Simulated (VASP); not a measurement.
Runs of VASP 6.6.1 on SiC. The structure is that of space group P6_3mc (No. 186), or close to it. The cells are those of the table. 

```tsv
level	cell	k mesh	smearing	grid for exact exchange (PRECFOCK)	share of exact exchange	gap on the mesh (eV)	pressure (GPa)	largest force (eV/Å)
r2SCAN	a = 3.076, b = 3.076, c = 10.071 Å, angles 90.0, 90.0, 120.0°, 8 atoms	10 × 10 × 3	fermi-dirac 0.05 eV	-	-	2.61	(c)	-
PBE0	a = 3.076, b = 3.076, c = 10.071 Å, angles 90.0, 90.0, 120.0°, 8 atoms	6 × 6 × 2	gaussian 0.01 eV	Fast	0.25	3.89	-1.3	0.01
PBEsol	a = 3.096, b = 3.096, c = 10.137 Å, angles 90.0, 90.0, 120.0°, 8 atoms	10 × 10 × 3	fermi-dirac 0.05 eV	-	-	2.10	-3.5	-
r2SCAN	a = 3.013, b = 3.013, c = 9.865 Å, angles 90.0, 90.0, 120.0°, 8 atoms	10 × 10 × 3	fermi-dirac 0.05 eV	-	-	2.64	16.1	0.02
revPBE+D3(BJ)	a = 3.136, b = 3.136, c = 10.268 Å, angles 90.0, 90.0, 120.0°, 8 atoms	10 × 10 × 3	fermi-dirac 0.05 eV	-	-	2.22	-14.5	0.01
PBE+D3(BJ)	a = 3.116, b = 3.116, c = 10.203 Å, angles 90.0, 90.0, 120.0°, 8 atoms	10 × 10 × 3	fermi-dirac 0.05 eV	-	-	2.22	-8.8	0.01
r2SCAN	a = 3.055, b = 3.055, c = 10.003 Å, angles 90.0, 90.0, 120.0°, 8 atoms	10 × 10 × 3	fermi-dirac 0.05 eV	-	-	2.62	5.0	0.01
revPBE+D3(BJ)	a = 3.116, b = 3.116, c = 10.203 Å, angles 90.0, 90.0, 120.0°, 8 atoms	10 × 10 × 3	fermi-dirac 0.05 eV	-	-	2.23	-11.2	0.01
r2SCAN	a = 3.034, b = 3.034, c = 9.935 Å, angles 90.0, 90.0, 120.0°, 8 atoms	10 × 10 × 3	fermi-dirac 0.05 eV	-	-	(b)	(a)	0.02
r2SCAN	a = 3.116, b = 3.116, c = 10.203 Å, angles 90.0, 90.0, 120.0°, 8 atoms	10 × 10 × 3	fermi-dirac 0.05 eV	-	-	2.59	-8.1	0.01
r2SCAN	a = 3.096, b = 3.096, c = 10.137 Å, angles 90.0, 90.0, 120.0°, 8 atoms	10 × 10 × 3	fermi-dirac 0.05 eV	-	-	2.60	-4.1	0.01
PBE+D3(BJ)	a = 3.136, b = 3.136, c = 10.268 Å, angles 90.0, 90.0, 120.0°, 8 atoms	10 × 10 × 3	fermi-dirac 0.05 eV	-	-	2.21	-12.2	0.01
```

Alike in all rows: task single point; potentials or basis VASP PAW PBE potentials, release 64 (Si, C); no spin polarisation; cutoff (eV) 520.

Estimate the missing entries.

(a) 10.3; (b) 2.63; (c) 0.2.

Caveats: the PAW data sets were made with another functional, which shifts forces and pressure a little (at least some runs); the cell stands under tension (at least some runs); the cell stands under pressure (at least some runs).

A k mesh can miss the band edges.

Wall time of the runs with 8 atoms in the input: PBEsol single point, 36 s; PBE+D3(BJ) single point (2 runs), 40 to 42 s each; revPBE+D3(BJ) single point (2 runs), 43 to 45 s each; r2SCAN single point (6 runs), 2.4 to 3.6 min each; PBE0 single point, 42 min. They ran on one MPI rank of Intel Xeon (Emerald Rapids) or Intel Xeon Platinum 8375C (Ice Lake). Launch command: `mpirun -np 1 vasp_std > vasp.out`. Each time covers all that its run computed. The hosts were shared with other jobs, which can slow a run.
